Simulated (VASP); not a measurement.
A run of VASP 6.6.1 is set up as follows.

INCAR

```
PREC     = Accurate       # precision mode
ENCUT    = 600            # plane-wave cutoff, eV
EDIFF    = 1E-6           # SCF threshold, eV
ISMEAR   = 0              # smearing method
SIGMA    = 0.02           # smearing width, eV
LREAL    = False          # projectors in reciprocal space
LASPH    = True           # aspherical terms in the spheres
NELM     = 120            # most SCF steps
ALGO     = Normal         # electronic algorithm
ISIF     = 2              # what is computed and relaxed
LWAVE    = False          # write WAVECAR
LCHARG   = True           # write CHGCAR
GGA      = PS             # functional
LELF     = True           # ELF
LVHAR    = True         
NBANDS   = 50             # bands
GGA_COMPAT= False
```

Contents of KPOINTS:

```
Automatic mesh
0
Gamma
  6 6 6
```

Contents of POSCAR:

```
ScAl7N8
1.0
    0.0000000000      0.0000000000     -5.0070062946
    3.1682041227      5.4874905093      0.0000000000
    3.1682041227     -5.4874905093      0.0000000000
Sc Al N
1 7 8
Direct
    0.0098396427      0.1666666667      0.3333333333
    0.0024281536      0.1677667316      0.8338833658
    0.0024281536      0.6661166342      0.3322332684
    0.0024281536      0.6661166342      0.8338833658
    0.5002151611      0.3364579928      0.6729159857
    0.5002151611      0.3364579928      0.1635420072
    0.5031288988      0.8333333333      0.6666666667
    0.5002151611      0.8270840143      0.1635420072
    0.5866813260      0.1666666667      0.3333333333
    0.6208532632      0.1652667587      0.8326333793
    0.6208532632      0.6673666207      0.3347332413
    0.6208532632      0.6673666207      0.8326333793
    0.1235540070      0.3438135358      0.6876270716
    0.1235540070      0.3438135358      0.1561864642
    0.1191983778      0.8333333333      0.6666666667
    0.1235540070      0.8123729284      0.1561864642
```

Potentials or basis: VASP PAW PBE potentials, release 64 (Sc_sv, Al, N).

Launch:

```sh
$ cat potpaw_PBE.64/Sc_sv/POTCAR potpaw_PBE.64/Al/POTCAR potpaw_PBE.64/N/POTCAR > POTCAR
$ mpirun -np 1 vasp_std > vasp.out
```

(1) What does it give for the pressure?

(2) Predict the band gap on the k mesh.

(3) Predict the largest force.

## Answers

(1) 0.0 GPa.

(2) 3.95 eV.

(3) 0.053 eV/Å.

Caveat: the PAW data sets were made with another functional, which shifts forces and pressure a little.

The PBEsol single point behind this (16 atoms in its input) took 17 min of wall time on one MPI rank of virtual AMD Turin. The host was shared, so the time is rough.
